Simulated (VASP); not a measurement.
A run of VASP 6.6.1 is set up as follows.

The input INCAR:

```
PREC = Accurate ; ENCUT = 400
EDIFF = 1E-6 ; ISMEAR = 0
SIGMA = 0.1 ; LREAL = F
LASPH = T ; NELM = 120
ALGO = Normal ; ISIF = 2
LWAVE = F ; LCHARG = T
LDIPOL = T ; IDIPOL = 3
DIPOL = 0.5 0.5 0.259 ; GGA = PE
IVDW = 12 ; LELF = T
LVHAR = T ; LVACPOTAV = T
NBANDS = 18 ; GGA_COMPAT = F
NELMDL = -8
```

Contents of KPOINTS:

```
regular mesh
0
Gamma
  9 9 1
```

Contents of POSCAR:

```
TePtS
1.0
    3.5498593770      0.0000000000      0.0000000000
   -1.7749296885      3.0742684003      0.0000000000
    0.0000000000      0.0000000000     23.7559383778
Pt S Te
1 1 1
Direct
    0.0000000000      0.0000000000      0.2671830517
    0.3333333333      0.6666666667      0.3210973639
    0.3333333333      0.6666666667      0.1894263206
```

Potentials or basis: VASP PAW PBE potentials, release 64 (Pt, S, Te).

The run is started by

```console
$ cat potpaw_PBE.64/Pt/POTCAR potpaw_PBE.64/S/POTCAR potpaw_PBE.64/Te/POTCAR > POTCAR
$ mpirun -np 1 vasp_std > vasp.out
```

Q: Estimate the band gap on the k mesh.

A: Zero (bands 11 and 12 overlap by 0.80 eV).

Q: Predict the dispersion energy per atom.

A: -0.333 eV.

Forces on the atoms (eV/Å):
```
Pt   0.000  0.000  0.001
S    0.000  0.000  0.007
Te   0.000  0.000 -0.008
```

Caveat: spin-orbit coupling is left out, which moves the levels of the heavy elements.

Cost: the PBE+D3(BJ) single point behind this (3 atoms in its input) took 93 s on one MPI rank of Intel Xeon 8481C. The host was shared with other jobs, which can slow a run.
